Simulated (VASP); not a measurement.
ZnS, 2 atoms in the cell. Symmetry: Cm, No. 8, monoclinic system. Conventional cell: a = 6.625 Å, b = 3.825 Å, c = 3.825 Å, α = 90.00°, β = 125.26°, γ = 90.00°. Within 3.0 Å of Zn (site symmetry m) lie 4 S at 2.26 to 2.42 Å. Within 3.0 Å of S (site symmetry m) lie 4 Zn at 2.26 to 2.42 Å.  This cell differs from its parent crystal: all S atoms moved -0.100 Å, as atom 2 towards its neighbour atom 2 (S) at 3.825 Å.

| Item | Value |
| --- | --- |
| Program | VASP 6.6.1 |
| Task | single point |
| Functional | LDA |
| Potentials or basis | VASP PAW LDA potentials, release 64 (Zn, S) |
| Cutoff | 520 eV |
| k mesh | 10 × 10 × 10 |
| Occupations | gaussian, width 0.05 eV |
| Spin | no spin polarisation |
| Dipole correction | no |
| Further INCAR settings | ALGO = Normal; EDIFF = 1e-06; NBANDS = 16 |

Potentials or basis: VASP PAW LDA potentials, release 64 (Zn, S).

Launch:

```bash
$ cat potpaw_LDA.64/Zn/POTCAR potpaw_LDA.64/S/POTCAR > POTCAR
$ mpirun -np 1 vasp_std > vasp.out
```

Hardware: 1 thread of Intel(R) Xeon(R) 6975P-C (Granite Rapids), with other jobs on the host.

Problem. Estimate the wall time of this run.

Solution. Wall time 52 s on 1 thread of Intel(R) Xeon(R) 6975P-C (Granite Rapids), with other jobs on the host, peak memory 0.28 GiB. Counts: scf iterations 12, k points 282.
